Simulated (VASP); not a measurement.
Input of a VASP 6.6.1 run:

INCAR

```
PREC = Accurate
ENCUT = 520
EDIFF = 1E-6
ISMEAR = -1
SIGMA = 0.1
LREAL = False
LASPH = True
NELM = 80
ALGO = Normal
ISIF = 2
LWAVE = False
LCHARG = True
GGA = RP
LELF = True
LVHAR = True
NBANDS = 15
```

The input KPOINTS:

```
Automatic mesh
0
Gamma
  12 12 12
```

File POSCAR:

```
Fe
1.0
    0.0000000000      2.3909506508      2.3909506508
    2.3909506508      0.0000000000      2.3909506508
    2.3909506508      2.3909506508      0.0000000000
Fe
2
Direct
    0.1250000000      0.1250000000      0.1250000000
    0.8750000000      0.8750000000      0.8750000000
```

Potentials or basis: VASP PAW PBE potentials, release 64 (Fe).

Launch:

```console
$ cat potpaw_PBE.64/Fe/POTCAR > POTCAR
$ mpirun -np 1 vasp_std > vasp.out
```

(1) Estimate the band gap on the k mesh.

(2) Estimate the pressure.

Results:

(1) zero (band 8 reaches 4.51 eV, above the bottom of band 9 at 3.79 eV).

(2) 12.2 GPa.

Caveat: the PAW data sets were made with another functional, which shifts forces and pressure a little; the run has no spin polarisation.

Time and hardware: the RPBE single point behind this (2 atoms in its input) took 14 s of wall time on one MPI rank of Intel Xeon 6975P-C (Granite Rapids). The host was shared with other jobs.
